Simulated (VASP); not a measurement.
# BaF2 (Frankdicksonite) (Fm-3m) in VASP: single point with LDA

Aim: the single point of BaF2 (Frankdicksonite) with LDA.

Program: VASP 6.6.1. These are calculated values, not measurements. Logs are shortened: lines on timing, memory, paths and dates and some standing lists are left out, and cuts for length are marked.

### Step 1. The cell of the first run

It takes space group Fm-3m (No. 225, cubic). Conventional cell: a = 6.200 Å, b = 6.200 Å, c = 6.200 Å, α = 90.00°, β = 90.00°, γ = 90.00°. Ba (site symmetry m-3m) has 8 F at 2.68 Å within 3.5 Å. F (site symmetry -43m) has 4 Ba at 2.68 Å and 6 F at 3.10 Å within 3.5 Å.

### Step 2. Single point, LDA

Contents of INCAR:

```
SYSTEM = BaF2
ALGO     = Normal         ! electronic algorithm
EDIFF    = 1E-6           ! SCF threshold, eV
ENCUT    = 600            ! plane-wave cutoff, eV
GGA      = CA             ! functional
GGA_COMPAT= .False.      
ISIF     = 2              ! what is computed and relaxed
ISMEAR   = 0              ! smearing method
LASPH    = .True.         ! aspherical terms in the spheres
LCHARG   = .False.        ! write CHGCAR
LREAL    = .False.        ! projectors in reciprocal space
LWAVE    = .False.        ! write WAVECAR
NBANDS   = 19             ! bands
NELM     = 120            ! most SCF steps
PREC     = Accurate       ! precision mode
SIGMA    = 0.01           ! smearing width, eV
```

Contents of KPOINTS:

```
k-points
0
Gamma
  4 4 4
  0 0 0
```

Contents of POSCAR:

```
BaF2
1.0
    0.0000000000      3.1000500000      3.1000500000
    3.1000500000      0.0000000000      3.1000500000
    3.1000500000      3.1000500000      0.0000000000
Ba F
1 2
Direct
    0.0000000000      0.0000000000      0.0000000000
    0.2500000000      0.2500000000      0.2500000000
    0.7500000000      0.7500000000      0.7500000000
```

Potentials or basis: VASP PAW LDA potentials, release 64 (Ba_sv, F).

Launch:

```console
> cat potpaw_LDA.64/Ba_sv/POTCAR potpaw_LDA.64/F/POTCAR > POTCAR
> mpirun -np 1 vasp_std > vasp.out
```

OUTCAR:

```text
SYSTEM = BaF2
   EDIFF = 1E-6
   ENCUT = 600
   GGA = CA
   ISIF = 2
   ISMEAR = 0
   LASPH = .True.
   LREAL = .False.
   NELM = 120
   PREC = Accurate

 ion  position               nearest neighbor table
   1  0.000  0.000  0.000-   3 2.68   3 2.68   2 2.68   3 2.68   2 2.68   2 2.68   3 2.68   2 2.68

   2  0.250  0.250  0.250-   1 2.68   1 2.68   1 2.68   1 2.68
   3  0.750  0.750  0.750-   1 2.68   1 2.68   1 2.68   1 2.68

  LATTYP: Found a face centered cubic cell.
 ALAT       =     6.2001000000

  Lattice vectors:

 A1 = (   0.0000000000,   3.1000500000,   3.1000500000)
 A2 = (   3.1000500000,   0.0000000000,   3.1000500000)
 A3 = (   3.1000500000,   3.1000500000,   0.0000000000)

Analysis of symmetry for initial positions (statically):
=====================================================================
 Subroutine PRICEL returns:
 Original cell was already a primitive cell.

 Routine SETGRP: Setting up the symmetry group for a
 face centered cubic supercell.

 Subroutine GETGRP returns: Found 48 space group operations
 (whereof 48 operations were pure point group operations)
 out of a pool of 48 trial point group operations.

The static configuration has the point symmetry O_h .

Analysis of symmetry for dynamics (positions and initial velocities):
=====================================================================
 Subroutine PRICEL returns:
 Original cell was already a primitive cell.

 Routine SETGRP: Setting up the symmetry group for a
 face centered cubic supercell.

 Subroutine GETGRP returns: Found 48 space group operations
 (whereof 48 operations were pure point group operations)
 out of a pool of 48 trial point group operations.

The dynamic configuration has the point symmetry O_h .

 Subroutine INISYM returns: Found 48 space group operations
 (whereof 48 operations are pure point group operations),
 and found     1 'primitive' translations

----------------------------------------------------------------------------------------

                                     Primitive cell

  volume of cell :      59.5849

  direct lattice vectors                    reciprocal lattice vectors
     0.000000000  3.100050000  3.100050000    -0.161287721  0.161287721  0.161287721
     3.100050000  0.000000000  3.100050000     0.161287721 -0.161287721  0.161287721
     3.100050000  3.100050000  0.000000000     0.161287721  0.161287721 -0.161287721
[... 66 lines left out ...]
   LASPH  =      T    aspherical Exc in radial PAW
   ENCUT  =  600.0 eV  44.10 Ry    6.64 a.u.   8.76  8.76  8.76*2*pi/ulx,y,z
   NELM   =    120;   NELMIN=  2; NELMDL= -5     # of ELM steps
   EDIFF  = 0.1E-05   stopping-criterion for ELM
   LREAL  =      F    real-space projection
   EDIFFG = 0.1E-04   stopping-criterion for IOM
   NSW    =      0    number of steps for IOM
   IBRION =     -1    ionic relax: 0-MD 1-quasi-New 2-CG
   NFREE  =      0    steps in history (QN), initial steepest desc. (CG)
   ISIF   =      2    stress and relaxation
   ISYM   =      2    0-nonsym 1-usesym 2-fastsym
   POTIM  = 0.5000    time-step for ionic-motion
   TEBEG  =    0.0;   TEEND  =   0.0 temperature during run
   PSTRESS=    0.0 pullay stress
   NELECT =      24.0000    total number of electrons
   NUPDOWN=      -1.0000    fix difference up-down
   EMIN   =  10.00;   EMAX   =-10.00  energy-range for DOS
   EFERMI =   0.00;   METHOD = LEGACY
   ISMEAR =     0;   SIGMA  =   0.01  broadening in eV -4-tet -1-fermi 0-gaus
   EFERMI_NEDOS =   21; number of points for ismear=-14 and -15
   IALGO  =     38    algorithm
   IMIX   =      4    mixing-type and parameters
     AMIX     =   0.40;   BMIX     =  1.00
     AMIX_MAG =   1.60;   BMIX_MAG =  1.00
  volume/ion in A,a.u.               =      19.86       134.03
  Fermi-wavevector in a.u.,A,eV,Ry     =   1.209019  2.284715 19.888011  1.461728
  Thomas-Fermi vector in A             =   2.344609
   LORBIT       =      0    0 simple, 1 ext, 2 COOP (PROOUT), +10 PAW based schemes
   GGA     = CA    functional components
   LHFCALC =     F    Hartree Fock is set to
   AEXX    =    0.0000 exact exchange contribution
   IVDW    =     0    specifies the selected vdW correction
   LEPSILON=     F    determine dielectric tensor
   LRPA    =     F    only Hartree local field effects (RPA)
 non-spin polarized calculation
 Gauss-broadening in eV      SIGMA  =   0.01
  energy-cutoff  :      600.00
  volume of cell :       59.58
 maximum number of plane-waves:      2012
   NGX = 17   NGY = 17   NGZ = 17

 number of electron      24.0000002 magnetization

 Free energy of the ion-electron system (eV)
  ---------------------------------------------------
  ext. energy  EPLUGINS =         0.00000000
  ---------------------------------------------------
  free energy    TOTEN  =       -18.59908792 eV

  energy without entropy =      -18.59908792  energy(sigma->0) =      -18.59908792

 E-fermi :  -2.3948     XC(G=0):  -9.3339

 val. band max:       -2.4646529568   @ k =  -0.2500   0.2500   0.0000
 cond. band min:       3.9234956207   @ k =   0.0000   0.0000   0.0000
 fundamental gap:      6.3881485775
 Fermi energy:        -2.3947552998

 k-point     1 :       0.0000    0.0000    0.0000
  band No.  band energies     occupation
      1     -25.3827      2.00000
      2     -20.9632      2.00000
      3     -20.9334      2.00000
      4     -10.2504      2.00000
      5     -10.2504      2.00000
      6     -10.2504      2.00000
[... 153 lines left out ...]
      6     -10.3704      2.00000
[... 11 lines left out ...]
     18      11.8968      0.00000
     19      12.2092      0.00000

------------------------ aborting loop because EDIFF is reached ----------------------------------------

  FORCE on cell =-STRESS in cart. coord.  units (eV):
  Direction    XX          YY          ZZ          XY          YZ          ZX
  --------------------------------------------------------------------------------------
  -------------------------------------------------------------------------------------
  Total       -1.2869245     -1.2869245     -1.2869245      0.0000000     -0.0000000      0.0000000
  in kB      -34.6041012    -34.6041012    -34.6041012      0.0000000     -0.0000000      0.0000000
  external PRESSURE =     -34.6041012 kB  Pullay stress =       0.0000000 kB

 VOLUME and BASIS-vectors are now :
 -----------------------------------------------------------------------------
  energy-cutoff  :      600.00
  volume of cell :       59.58
      direct lattice vectors                 reciprocal lattice vectors
     0.000000000  3.100050000  3.100050000    -0.161287721  0.161287721  0.161287721
     3.100050000  0.000000000  3.100050000     0.161287721 -0.161287721  0.161287721
     3.100050000  3.100050000  0.000000000     0.161287721  0.161287721 -0.161287721

 POSITION                                       TOTAL-FORCE (eV/Angst)
 -----------------------------------------------------------------------------------
      0.00000      0.00000      0.00000        -0.000000      0.000000     -0.000000
      1.55002      1.55002      1.55002        -0.000000     -0.000000     -0.000000
      4.65008      4.65008      4.65008         0.000000      0.000000      0.000000
 -----------------------------------------------------------------------------------
    total drift:                                0.000000      0.000000      0.000000

  FREE ENERGIE OF THE ION-ELECTRON SYSTEM (eV)
  ---------------------------------------------------
  free  energy   TOTEN  =       -18.5990879198 eV

  energy  without entropy=      -18.5990879198  energy(sigma->0) =      -18.59908792
```

stdout:

```text
POSCAR found type information on POSCAR BaF
 POSCAR found :  2 types and       3 ions
 scaLAPACK will be used
 LDA part: xc-table for (Slater(with rela. corr.)+CA(PZ))
 , standard interpolation
 POSCAR, INCAR and KPOINTS ok, starting setup
 FFT: planning ... GRIDC
 FFT: planning ... GRID_SOFT
 FFT: planning ... GRID
 WAVECAR not read
 entering main loop
```

Wall time 17 s (1 thread of Intel Xeon 8259CL, shared host); peak memory 0.17 GiB.

Results:

```yaml
Free_energy: -18.5991 eV
Pressure: -3.5 GPa
Band_gap_on_the_k_mesh: 6.39 eV, indirect (least direct gap 6.48 eV)
```

Levels at points of the mesh, in eV from the valence-band top:
```
           k point  band 9  band 10  band 11  band 12  band 13  band 14  band 15  band 16
(0.00, 0.00, 0.00)   -1.55    -0.09    -0.09    -0.09     6.39     9.07     9.07    11.32
(0.50, 0.00, 0.00)   -0.70    -0.36    -0.17    -0.17     8.94     9.05     9.05     9.37
(0.50, 0.50, 0.00)   -0.38    -0.33    -0.33    -0.14     7.00     8.88    10.65    11.94
```

Caveat: the k points lie up to 0.44 Å⁻¹ apart; spin-orbit coupling is left out, which moves the levels of the heavy elements. A k mesh can miss the band edges.
